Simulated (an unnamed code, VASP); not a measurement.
**Si: VASP beside the unnamed code**

INCAR

```
PREC = Accurate ; ENCUT = 520
EDIFF = 1E-7 ; ISMEAR = 0
SIGMA = 0.02 ; LREAL = False
LASPH = True ; NELM = 80
ALGO = Normal ; ISIF = 2
LWAVE = False ; LCHARG = False
NBANDS = 16
```

KPOINTS

```
regular mesh
0
Gamma
  12 12 6
```

The input POSCAR:

```
Si
1.0
    3.8018234026      0.0000000000      0.0000000000
   -1.9009117013      3.2924756474      0.0000000000
    0.0000000000      0.0000000000      6.2900827969
Si
4
Direct
    0.3333333333      0.6666666667      0.0630541469
    0.6666666667      0.3333333333      0.5630541469
    0.3333333333      0.6666666667      0.4369458531
    0.6666666667      0.3333333333      0.9369458531
```

Input for the unnamed code:

```yaml
crystal:
  lattice:
    - [3.8018234026, 0.0, 0.0]
    - [-1.9009117013, 3.2924756474, 0.0]
    - [0.0, 0.0, 6.2900827969]
  atoms:
    - { symbol: Si, position: [0.3333333333, 0.6666666667, 0.0630541469] }
    - { symbol: Si, position: [0.6666666667, 0.3333333333, 0.5630541469] }
    - { symbol: Si, position: [0.3333333333, 0.6666666667, 0.4369458531] }
    - { symbol: Si, position: [0.6666666667, 0.3333333333, 0.9369458531] }
basis:
  ecutwfc: 420
kpoints:
  mp_grid: { grid: [12, 12, 6] }
hamiltonian:
  xc: lda
scf:
  occupations: { method: gaussian, width: 0.02 }
output:
  eigenvalues: true
  states_by_energy: {}
checkpoint:
  read: start.run
  write: ck
  compress: false
  write_wavefunctions: false
  write_every: 100000
```

Alike in both runs: task single point; functional LDA; k mesh 12 × 12 × 6; occupations gaussian, width 0.02 eV; no spin polarisation.

|  | VASP | unnamed code |
| --- | --- | --- |
| version | VASP 6.6.1 | unnamed code |
| potentials or method | VASP PAW LDA potentials, release 64 (Si) | scalar-relativistic, plane waves, PAW |
| plane-wave cutoff (eV) | 520 | 420 |
| valence electrons in the cell | 16 | 16 |

The unnamed code gave:

| Property | Result |
| --- | --- |
| gap on the k mesh at the Fermi level (eV) | 0.27 |
| least direct gap on the mesh (eV) | 0.99 |

Task: What did VASP give for the same quantities?

Result: gap on the k mesh at the Fermi level (eV): 0.27; least direct gap on the mesh (eV): 1.00.

LDA's correlation is that of Perdew and Zunger in VASP and of Perdew and Wang (1992) in the unnamed code.

Cost of the runs:

- unnamed code: 178 s of wall time on 1 thread of an Arm Neoverse V2, started by `dft run input.yaml --threads 1 --pin off --max-ram 3072MiB --backend cpu --events-out ev --progress --plain --runs-dir out`.

Each run was timed once on a host shared with other jobs, which can slow it. A run may also have computed things that aren't shown. The unnamed code was a development build.
